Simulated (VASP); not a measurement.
# Hf2S: single point with PBEsol

Hf2S:

```
Hf S
1.0
     3.43634   -0.02955    0.00480
    -1.74376    2.91111   -0.03245
     0.01667   -0.12048   11.77420
Hf S
4 2
Direct
  0.66804 0.36637 0.91610
  0.30101 0.65835 0.39360
  0.63618 0.32607 0.59518
  0.37070 0.64916 0.10361
  0.05917 0.07644 0.74786
  0.01845 0.04454 0.24244
```

```yaml
Program: VASP 6.6.1
Task: single point
Functional: PBEsol
Potentials_or_basis: VASP PAW PBE potentials, release 64 (Hf_pv, S)
Cutoff: 520 eV
k_mesh: 4 × 4 × 1
Occupations: gaussian, width 0.1 eV
Spin: no spin polarisation
```

```json
{
 "Pressure": "-2.0 GPa",
 "Largest force": "2.410 eV/Å",
 "Band gap on the k mesh": "zero (bands 26 and 27 overlap by 0.66 eV)"
}
```

Forces on the atoms (eV/Å):
```
Hf   0.827 -0.229 -2.252
Hf   0.276  0.607  0.349
Hf   0.656  0.701  0.160
Hf  -1.209  1.190 -0.046
S   -0.898 -0.750  0.660
S    0.349 -1.519  1.129
```

Stress tensor (GPa, compression positive):
```
-5.87  1.55 -1.33
 1.55 -0.82  1.33
-1.33  1.33  0.63
```

Levels at points of the mesh, in eV from the Fermi level:
```csv
k point,band 23,band 24,band 25,band 26,band 27,band 28,band 29,band 30
"(0.00, 0.00, 0.00)",-1.31,-0.34,0.18,0.56,0.79,0.90,1.04,1.15
"(0.50, 0.00, 0.00)",-1.60,-1.05,-0.93,-0.55,0.00,1.12,1.54,2.61
"(0.00, 0.50, 0.00)",-1.41,-1.09,-0.88,-0.45,-0.10,0.89,1.62,2.61
"(0.50, 0.50, 0.00)",-1.40,-1.05,-0.88,-0.46,-0.02,1.15,1.23,2.48
```

Wall time 40 s on 1 thread of AMD EPYC 9R45 96-Core Processor (Zen 5), on a shared host, peak memory 0.22 GiB.

Caveat: the k points lie up to 0.54 Å⁻¹ apart, too coarse for converged energies and pressures of a metal; the PAW data sets were made with another functional, which shifts forces and pressure a little; spin-orbit coupling is left out, which moves the levels of the heavy elements.
